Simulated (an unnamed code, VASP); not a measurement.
# One calculation of AlAs, two programs

INCAR

```
SYSTEM = AlAs
ALGO = Normal
EDIFF = 1E-6
ENCUT = 500
GGA_COMPAT = .FALSE.
ISIF = 2
ISMEAR = 0
LASPH = .TRUE.
LCHARG = .TRUE.
LELF = .TRUE.
LREAL = .FALSE.
LVHAR = .TRUE.
LWAVE = .FALSE.
NBANDS = 11
NELM = 120
PREC = Accurate
SIGMA = 0.02
```

File KPOINTS:

```
k-points
0
G
  8 8 8
  0 0 0
```

File POSCAR:

```
AlAs
1.0
    0.0000000000      2.8143769281      2.8143769281
    2.8143769281      0.0000000000      2.8143769281
    2.8143769281      2.8143769281      0.0000000000
Al As
1 1
Direct
    0.0000000000      0.0000000000      0.0000000000
    0.2500000000      0.2500000000      0.2500000000
```

Input for the unnamed code:

```yaml
crystal:
  lattice:
    - [0.0, 2.8143769281, 2.8143769281]
    - [2.8143769281, 0.0, 2.8143769281]
    - [2.8143769281, 2.8143769281, 0.0]
  atoms:
    - { symbol: Al, position: [0.0, 0.0, 0.0] }
    - { symbol: As, position: [0.25, 0.25, 0.25] }
basis:
  ecutwfc: 420
kpoints:
  mp_grid: { grid: [8, 8, 8] }
  band_path:
    path:
      - [[0.0, 0.0, 0.0], [-0.5, -0.5, 0.0], [-0.375, -0.375, 0.25]]
      - [[-0.375, 0.0, 0.375], [0.0, 0.0, 0.0], [0.0, 0.0, 0.5], [-0.5, -0.25, 0.25], [-0.5, -0.5, 0.0]]
    npoints: 10
hamiltonian:
  xc: lda
  pseudopotentials: { kind: paw, paw: { folder: soft_1 } }
scf:
  occupations: { method: gaussian, width: 0.02 }
  n_extra_bands: 7
output:
  forces: true
  stress: true
  eigenvalues: true
```

Alike in both runs: task single point; functional LDA; k mesh 8 × 8 × 8; occupations gaussian, width 0.02 eV; no spin polarisation.

|  | VASP | unnamed code |
| --- | --- | --- |
| version | VASP 6.6.1 | unnamed code |
| potentials or method | VASP PAW LDA potentials, release 64 (Al, As), cutoff 500 eV | scalar-relativistic, plane waves, PAW |
| valence electrons in the cell | 8 | 18 |

|  | VASP | unnamed code | unnamed code less VASP |
| --- | --- | --- | --- |
| gap on the k mesh at the Fermi level (eV) | 1.31 | 1.32 | +0.014 |
| least direct gap on the mesh (eV) | 2.02 | 1.98 | -0.034 |
| pressure (GPa) | 0.4 | 0.0 | -0.36 |

LDA's correlation is that of Perdew and Zunger in VASP and of Perdew and Wang (1992) in the unnamed code. VASP's potentials hold 8 valence electrons a cell and the unnamed code's 18, so a difference there can come from the potentials and not from the codes.

Time and hardware:

- unnamed code: 0.86 s of wall time on 4 threads of an Intel Xeon Platinum 8488C (Sapphire Rapids), started by `dft run input.yaml --threads 4 --pin off --max-ram 10240MiB --backend cpu --events-out ev --progress --plain --runs-dir out`.

Each time is that of a single run on a host shared with other jobs, which can slow it. A time includes anything else that the run computed. The unnamed code was a development build. These times show the scale of the cost.
